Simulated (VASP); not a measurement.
# LiBr (Fm-3m) in VASP: settings compared

Aim: see how the results for LiBr move with the level of theory and the settings. Levels: LDA, r2SCAN. Tasks: single point.

Everything below comes from runs of VASP 6.6.1. Logs are shortened: lines on timing, memory, paths and dates and some standing lists are left out, and cuts for length are marked.

**1. The cell of the first run**

It takes space group Fm-3m (No. 225, cubic). Conventional cell: a = 5.538 Å, b = 5.538 Å, c = 5.538 Å, α = 90.00°, β = 90.00°, γ = 90.00°. Within 3.6 Å of Br (site symmetry m-3m) lie 6 Li at 2.77 Å. Within 3.6 Å of Li (site symmetry m-3m) lie 6 Br at 2.77 Å.

**2. Single point, LDA**

The input, INCAR:

```
PREC = Accurate ; ENCUT = 750
EDIFF = 1E-6 ; ISMEAR = -1
SIGMA = 0.05 ; LREAL = False
LASPH = True ; NELM = 120
ALGO = Normal ; ISIF = 2
LWAVE = False ; LCHARG = True
LELF = True ; LVHAR = True
NBANDS = 12 ; GGA_COMPAT = False
```

The input, KPOINTS:

```
regular mesh
0
Gamma
  8 8 8
```

The input, POSCAR:

```
LiBr
1.0
    0.0000000000      2.7688667561      2.7688667561
    2.7688667561      0.0000000000      2.7688667561
    2.7688667561      2.7688667561      0.0000000000
Br Li
1 1
Direct
    0.5000000000      0.5000000000      0.5000000000
    0.0000000000      0.0000000000      0.0000000000
```

Potentials or basis: VASP PAW LDA potentials, release 64 (Br, Li_sv).

The run is started by

```bash
cat potpaw_LDA.64/Br/POTCAR potpaw_LDA.64/Li_sv/POTCAR > POTCAR
mpirun -np 1 vasp_std > vasp.out
```

OUTCAR:

```text
PREC = Accurate
   ENCUT = 750
   EDIFF = 1E-6
   ISMEAR = -1
   LREAL = False
   LASPH = True
   NELM = 120
   ISIF = 2

 ion  position               nearest neighbor table
   1  0.500  0.500  0.500-
   2  0.000  0.000  0.000-

  LATTYP: Found a face centered cubic cell.
 ALAT       =     5.5377335122

  Lattice vectors:

 A1 = (   0.0000000000,   2.7688667561,   2.7688667561)
 A2 = (   2.7688667561,   0.0000000000,   2.7688667561)
 A3 = (   2.7688667561,   2.7688667561,   0.0000000000)

Analysis of symmetry for initial positions (statically):
=====================================================================
 Subroutine PRICEL returns:
 Original cell was already a primitive cell.

 Routine SETGRP: Setting up the symmetry group for a
 face centered cubic supercell.

 Subroutine GETGRP returns: Found 48 space group operations
 (whereof 48 operations were pure point group operations)
 out of a pool of 48 trial point group operations.

The static configuration has the point symmetry O_h .

Analysis of symmetry for dynamics (positions and initial velocities):
=====================================================================
 Subroutine PRICEL returns:
 Original cell was already a primitive cell.

 Routine SETGRP: Setting up the symmetry group for a
 face centered cubic supercell.

 Subroutine GETGRP returns: Found 48 space group operations
 (whereof 48 operations were pure point group operations)
 out of a pool of 48 trial point group operations.

The dynamic configuration has the point symmetry O_h .

 Subroutine INISYM returns: Found 48 space group operations
 (whereof 48 operations are pure point group operations),
 and found     1 'primitive' translations

----------------------------------------------------------------------------------------

                                     Primitive cell

  volume of cell :      42.4557

  direct lattice vectors                    reciprocal lattice vectors
     0.000000000  2.768866756  2.768866756    -0.180579293  0.180579293  0.180579293
     2.768866756  0.000000000  2.768866756     0.180579293 -0.180579293  0.180579293
     2.768866756  2.768866756  0.000000000     0.180579293  0.180579293 -0.180579293

  length of vectors
     3.915768919  3.915768919  3.915768919     0.312772510  0.312772510  0.312772510

  position of ions in fractional coordinates (direct lattice)
     0.500000000  0.500000000  0.500000000
     0.000000000  0.000000000  0.000000000

  ion indices of the primitive-cell ions
   primitive index   ion index
                 1           1
                 2           2

----------------------------------------------------------------------------------------

 KPOINTS: regular mesh

Automatic generation of k-mesh.
 Grid dimensions read from file:
 generate k-points for:    8    8    8

 Generating k-lattice:

  Cartesian coordinates                     Fractional coordinates (reciprocal lattice)
    -0.022572412  0.022572412  0.022572412     0.125000000  0.000000000  0.000000000
     0.022572412 -0.022572412  0.022572412     0.000000000  0.125000000  0.000000000
     0.022572412  0.022572412 -0.022572412     0.000000000  0.000000000  0.125000000

  Length of vectors
     0.039096564  0.039096564  0.039096564

  Shift w.r.t. Gamma in fractional coordinates (k-lattice)
     0.000000000  0.000000000  0.000000000

 Subroutine IBZKPT returns following result:
 ===========================================

 Found     29 irreducible k-points:

 Following reciprocal coordinates:
            Coordinates               Weight
  0.000000  0.000000  0.000000      1.000000
  0.125000  0.000000  0.000000      8.000000
  0.250000  0.000000  0.000000      8.000000
  0.375000  0.000000  0.000000      8.000000
  0.500000  0.000000  0.000000      4.000000
  0.125000  0.125000  0.000000      6.000000
[... 16 lines left out ...]
  0.500000  0.250000  0.125000     48.000000
 -0.375000  0.250000  0.125000     24.000000
 [... further k-points ...]
   k-points           NKPTS =     29   k-points in BZ     NKDIM =     29   number of bands    NBANDS=     12
   number of dos      NEDOS =    301   number of ions     NIONS =      2
   total plane-waves  NPLWV =  46656
   dimension x,y,z NGX =    36 NGY =   36 NGZ =   36
   dimension x,y,z NGXF=    72 NGYF=   72 NGZF=   72
   ions per type =               1   1
   NGX,Y,Z   is equivalent  to a cutoff of  15.28, 15.28, 15.28 a.u.
   NGXF,Y,Z  is equivalent  to a cutoff of  30.57, 30.57, 30.57 a.u.
 SYSTEM =  unknown system
   PREC   = accura    normal or accurate (medium, high low for compatibility)
   ISTART =      0    job   : 0-new  1-cont  2-samecut
   ICHARG =      2    charge: 1-file 2-atom 10-const
   ISPIN  =      1    spin polarized calculation?
   LNONCOLLINEAR =      F non collinear calculations
   LSORBIT =      F    spin-orbit coupling
   LASPH  =      T    aspherical Exc in radial PAW
   ENCUT  =  750.0 eV  55.12 Ry    7.42 a.u.   8.74  8.74  8.74*2*pi/ulx,y,z
   NELM   =    120;   NELMIN=  2; NELMDL= -5     # of ELM steps
   EDIFF  = 0.1E-05   stopping-criterion for ELM
   LREAL  =      F    real-space projection
   EDIFFG = 0.1E-04   stopping-criterion for IOM
   NSW    =      0    number of steps for IOM
   IBRION =     -1    ionic relax: 0-MD 1-quasi-New 2-CG
   NFREE  =      0    steps in history (QN), initial steepest desc. (CG)
   ISIF   =      2    stress and relaxation
   ISYM   =      2    0-nonsym 1-usesym 2-fastsym
   POTIM  = 0.5000    time-step for ionic-motion
   TEBEG  =    0.0;   TEEND  =   0.0 temperature during run
   PSTRESS=    0.0 pullay stress
   NELECT =      10.0000    total number of electrons
   NUPDOWN=      -1.0000    fix difference up-down
   EMIN   =  10.00;   EMAX   =-10.00  energy-range for DOS
   EFERMI =   0.00;   METHOD = LEGACY
   ISMEAR =    -1;   SIGMA  =   0.05  broadening in eV -4-tet -1-fermi 0-gaus
   EFERMI_NEDOS =   21; number of points for ismear=-14 and -15
   IALGO  =     38    algorithm
   IMIX   =      4    mixing-type and parameters
     AMIX     =   0.40;   BMIX     =  1.00
     AMIX_MAG =   1.60;   BMIX_MAG =  1.00
  volume/ion in A,a.u.               =      21.23       143.25
  Fermi-wavevector in a.u.,A,eV,Ry     =   1.011027  1.910564 13.907545  1.022176
  Thomas-Fermi vector in A             =   2.144052
   LORBIT       =      0    0 simple, 1 ext, 2 COOP (PROOUT), +10 PAW based schemes
   GGA     = CA    functional components
   LHFCALC =     F    Hartree Fock is set to
   AEXX    =    0.0000 exact exchange contribution
   IVDW    =     0    specifies the selected vdW correction
   LEPSILON=     F    determine dielectric tensor
   LRPA    =     F    only Hartree local field effects (RPA)
 non-spin polarized calculation
  energy-cutoff  :      750.00
  volume of cell :       42.46
 maximum number of plane-waves:      2006
   NGX = 17   NGY = 17   NGZ = 17

 number of electron      10.0000000 magnetization

 Free energy of the ion-electron system (eV)
  ---------------------------------------------------
  ext. energy  EPLUGINS =         0.00000000
  ---------------------------------------------------
  free energy    TOTEN  =        -7.31686185 eV

  energy without entropy =       -7.31686185  energy(sigma->0) =       -7.31686185

 E-fermi :   1.3929     XC(G=0):  -8.7090

 val. band max:        0.1415972436   @ k =   0.0000   0.0000   0.0000
 cond. band min:       4.7160292031   @ k =   0.0000   0.0000   0.0000
 fundamental gap:      4.5744319595
 Fermi energy:         1.3929144438

 k-point     1 :       0.0000    0.0000    0.0000
  band No.  band energies     occupation
      1     -43.2158      2.00000
      2     -13.2532      2.00000
      3       0.1416      2.00000
      4       0.1416      2.00000
      5       0.1416      2.00000
      6       4.7160      0.00000
      7      10.4745      0.00000
      8      10.4745      0.00000
      9      10.4745      0.00000
     10      11.9935      0.00000
     11      11.9935      0.00000
     12      11.9935      0.00000

 k-point     2 :       0.1250    0.0000    0.0000
  band No.  band energies     occupation
      1     -43.2156      2.00000
      2     -13.1923      2.00000
      3      -0.4478      2.00000
      4       0.1004      2.00000
      5       0.1004      2.00000
      6       5.2495      0.00000
      7       9.6847      0.00000
      8      10.2385      0.00000
      9      10.2385      0.00000
     10      11.3332      0.00000
     11      11.3332      0.00000
     12      12.3824      0.00000

 k-point     3 :       0.2500    0.0000    0.0000
  band No.  band energies     occupation
      1     -43.2152      2.00000
      2     -13.0386      2.00000
      3      -1.5296      2.00000
      4       0.0068      2.00000
      5       0.0068      2.00000
      6       5.7823      0.00000
      7       9.1058      0.00000
      8       9.1058      0.00000
      9       9.5899      0.00000
     10      12.2956      0.00000
     11      12.2956      0.00000
     12      12.7627      0.00000
[... 286 lines left out ...]
 k-point    23 :       0.5000    0.2500    0.1250
  band No.  band energies     occupation
      1     -43.2146      2.00000
      2     -12.7753      2.00000
      3      -2.2230      2.00000
      4      -1.0954      2.00000
      5      -0.3647      2.00000
      6       7.0485      0.00000
      7       7.8451      0.00000
      8       9.0328      0.00000
      9       9.8939      0.00000
     10      12.5072      0.00000
     11      15.2634      0.00000
     12      15.6257      0.00000

 k-point    24 :      -0.3750    0.2500    0.1250
  band No.  band energies     occupation
      1     -43.2145      2.00000
      2     -12.7148      2.00000
      3      -2.4345      2.00000
      4      -1.1921      2.00000
      5      -0.4571      2.00000
      6       6.9160      0.00000
      7       7.8074      0.00000
      8       9.0988      0.00000
      9      10.4893      0.00000
     10      13.4103      0.00000
     11      13.7477      0.00000
     12      16.5113      0.00000

 [... further k-points ...]

------------------------ aborting loop because EDIFF is reached ----------------------------------------

  FORCE on cell =-STRESS in cart. coord.  units (eV):
  Direction    XX          YY          ZZ          XY          YZ          ZX
  --------------------------------------------------------------------------------------
  -------------------------------------------------------------------------------------
  Total       -0.8488117     -0.8488117     -0.8488117      0.0000000      0.0000000     -0.0000000
  in kB      -32.0321283    -32.0321283    -32.0321283      0.0000000      0.0000000     -0.0000000
  external PRESSURE =     -32.0321283 kB  Pullay stress =       0.0000000 kB

 VOLUME and BASIS-vectors are now :
 -----------------------------------------------------------------------------
  energy-cutoff  :      750.00
  volume of cell :       42.46
      direct lattice vectors                 reciprocal lattice vectors
     0.000000000  2.768866756  2.768866756    -0.180579293  0.180579293  0.180579293
     2.768866756  0.000000000  2.768866756     0.180579293 -0.180579293  0.180579293
     2.768866756  2.768866756  0.000000000     0.180579293  0.180579293 -0.180579293

 POSITION                                       TOTAL-FORCE (eV/Angst)
 -----------------------------------------------------------------------------------
      2.76887      2.76887      2.76887         0.000000      0.000000     -0.000000
      0.00000      0.00000      0.00000         0.000000     -0.000000      0.000000
 -----------------------------------------------------------------------------------
    total drift:                                0.000000      0.000000      0.000000

  FREE ENERGIE OF THE ION-ELECTRON SYSTEM (eV)
  ---------------------------------------------------
  free  energy   TOTEN  =        -7.3168618535 eV

  energy  without entropy=       -7.3168618535  energy(sigma->0) =       -7.31686185
```

Run time: 30 s. Hardware: 1 thread of Intel Xeon 8259CL, shared host; peak memory 0.18 GiB.

What came out:

```
Free energy            : -7.3169 eV
Pressure               : -3.2 GPa
Band gap on the k mesh : 4.57 eV
```

Caveat: the cell stands under tension.

**3. Single point, LDA**

This run uses another cell than the first one, of 21.64 Å³/atom.

The input, INCAR:

```
PREC = Accurate ; ENCUT = 750
EDIFF = 1E-6 ; ISMEAR = -1
SIGMA = 0.05 ; LREAL = False
LASPH = True ; NELM = 120
ALGO = Normal ; ISIF = 2
LWAVE = False ; LCHARG = False
GGA = CA ; NBANDS = 12
GGA_COMPAT = False
```

The input, KPOINTS:

```
Automatic mesh
0
Gamma
  8 8 8
```

The input, POSCAR:

```
LiBr
1.0
    0.0000000000      2.7868469141      2.7868469141
    2.7868469141      0.0000000000      2.7868469141
    2.7868469141      2.7868469141      0.0000000000
Br Li
1 1
Direct
    0.5000000000      0.5000000000      0.5000000000
    0.0000000000      0.0000000000      0.0000000000
```

Potentials or basis: VASP PAW LDA potentials, release 64 (Br, Li_sv).

The run is started by

```bash
cat potpaw_LDA.64/Br/POTCAR potpaw_LDA.64/Li_sv/POTCAR > POTCAR
mpirun -np 1 vasp_std > vasp.out
```

Run time: 28 s. Hardware: 1 thread of Intel Xeon 8259CL, shared host; peak memory 0.18 GiB.

It converged, with:

```yaml
Free_energy: -7.2995 eV
Pressure: -3.5 GPa
Band_gap_on_the_k_mesh: 4.49 eV
```

Levels at points of the mesh, in eV from the valence-band top:
```
           k point  band 3  band 4  band 5  band 6  band 7  band 8
(0.00, 0.00, 0.00)    0.00    0.00    0.00    4.49   10.31   10.31
(0.50, 0.00, 0.00)   -2.77   -0.25   -0.25    5.33    7.88    7.88
(0.50, 0.50, 0.00)   -2.77   -1.09   -1.09    6.01    6.96   11.03
```

Caveat: the cell stands under tension. LDA gaps usually lie below the measured ones, often by a third to a half.

**4. Single point, r2SCAN**

This run uses another cell than the first one, of 19.98 Å³/atom.

The input, POSCAR:

```
LiBr
1.0
    0.0000000000      2.7134744969      2.7134744969
    2.7134744969      0.0000000000      2.7134744969
    2.7134744969      2.7134744969      0.0000000000
Br Li
1 1
Direct
    0.5000000000      0.5000000000      0.5000000000
    0.0000000000      0.0000000000      0.0000000000
```

The input, INCAR.step1:

```
ALGO     = Normal         # electronic algorithm
EDIFF    = 1E-5           # SCF threshold, eV
ENCUT    = 830            # plane-wave cutoff, eV
GGA      = PE             # functional
GGA_COMPAT= F            
ISMEAR   = -1             # smearing method
LASPH    = T              # aspherical terms in the spheres
LCHARG   = F              # write CHGCAR
LREAL    = F              # projectors in reciprocal space
LWAVE    = T              # write WAVECAR
NBANDS   = 12             # bands
NELM     = 120            # most SCF steps
PREC     = Accurate       # precision mode
SIGMA    = 0.05           # smearing width, eV
```

The input, INCAR.step2:

```
ALGO     = Normal         # electronic algorithm
EDIFF    = 1E-6           # SCF threshold, eV
ENCUT    = 830            # plane-wave cutoff, eV
GGA_COMPAT= F            
ISIF     = 2              # what is computed and relaxed
ISMEAR   = -1             # smearing method
ISTART   = 1            
LASPH    = T              # aspherical terms in the spheres
LCHARG   = F              # write CHGCAR
LMIXTAU  = T            
LREAL    = F              # projectors in reciprocal space
LWAVE    = F              # write WAVECAR
METAGGA  = R2SCAN         # meta-GGA
NBANDS   = 12             # bands
NELM     = 120            # most SCF steps
PREC     = Accurate       # precision mode
SIGMA    = 0.05           # smearing width, eV
```

The input, KPOINTS:

```
k-points
0
Gamma
  8 8 8
```

Potentials or basis: VASP PAW PBE potentials, release 64 (Br, Li_sv).

The run is started by

```bash
cat potpaw_PBE.64/Br/POTCAR potpaw_PBE.64/Li_sv/POTCAR > POTCAR
cp INCAR.step1 INCAR
mpirun -np 1 vasp_std > vasp.out
cp INCAR.step2 INCAR
mpirun -np 1 vasp_std > vasp.out
```

Wall time 3 min (1 thread of Intel Xeon 8259CL, shared host); peak memory 0.22 GiB.

The run converged. Its results:

| Item | Value |
| --- | --- |
| Free energy | -19.1517 eV |
| Pressure | 0.4 GPa |
| Band gap on the k mesh | 6.08 eV |

Levels at points of the mesh, in eV from the valence-band top:
| k point | band 3 | band 4 | band 5 | band 6 | band 7 | band 8 |
| --- | --- | --- | --- | --- | --- | --- |
| (0.00, 0.00, 0.00) | 0.00 | 0.00 | 0.00 | 6.08 | 11.25 | 11.25 |
| (0.50, 0.00, 0.00) | -3.07 | -0.30 | -0.30 | 6.42 | 8.89 | 8.89 |
| (0.50, 0.50, 0.00) | -3.10 | -1.23 | -1.23 | 7.15 | 7.68 | 13.08 |

Caveat: the PAW data sets were made with another functional, which shifts forces and pressure a little. A k mesh can miss the band edges.

**5. Overview**

| level | potentials or basis | cell | cutoff (eV) | gap on the mesh (eV) | pressure (GPa) |
| --- | --- | --- | --- | --- | --- |
| LDA | VASP PAW LDA potentials, release 64 (Br, Li_sv) | a = 3.916 Å, angles 60.0°, 2 atoms | 750 | 4.57 | -3.2 |
| LDA | VASP PAW LDA potentials, release 64 (Br, Li_sv) | a = 3.941 Å, angles 60.0°, 2 atoms | 750 | 4.49 | -3.5 |
| r2SCAN | VASP PAW PBE potentials, release 64 (Br, Li_sv) | a = 3.837 Å, angles 60.0°, 2 atoms | 830 | 6.08 | 0.4 |

Alike in all rows: task single point; no spin polarisation; k mesh 8 × 8 × 8; smearing fermi-dirac 0.05 eV.

Caveats: the cell stands under tension (at least some runs); the PAW data sets were made with another functional, which shifts forces and pressure a little (at least some runs).

Total energies depend on the potentials used, so only differences within one code and one set of settings carry meaning.
